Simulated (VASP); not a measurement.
A run of VASP 6.6.1:

Contents of INCAR:

```
ALGO = Normal ; EDIFF = 1E-6
ENCUT = 520 ; GGA = PE
ISIF = 2 ; ISMEAR = 0
IVDW = 12 ; LASPH = T
LCHARG = F ; LREAL = F
LWAVE = F ; NBANDS = 19
NELM = 100 ; PREC = Accurate
SIGMA = 0.1
```

KPOINTS

```
k-points
0
Gamma
  15 15 8
```

The input POSCAR:

```
Hg
1.0
    3.3522124042      0.0000000000      0.0000000000
   -1.6761062021      2.9031011009      0.0000000000
    0.0000000000      0.0000000000      5.2861746114
Hg
2
Direct
    0.6666666667      0.3333333333      0.7500000000
    0.3333333333      0.6666666667      0.2500000000
```

Potentials or basis: VASP PAW PBE potentials, release 64 (Hg).

Launch:

```bash
$ cat potpaw_PBE.64/Hg/POTCAR > POTCAR
$ mpirun -np 1 vasp_std > vasp.out
```

Hardware: 1 thread of Intel(R) Xeon(R) 6975P-C (Granite Rapids) (shared host).

How long does it take, and how much memory?

Run time: 100 s on 1 thread of Intel(R) Xeon(R) 6975P-C (Granite Rapids) (shared host), peak memory 0.26 GiB. Counts: scf iterations 11, k points 135.
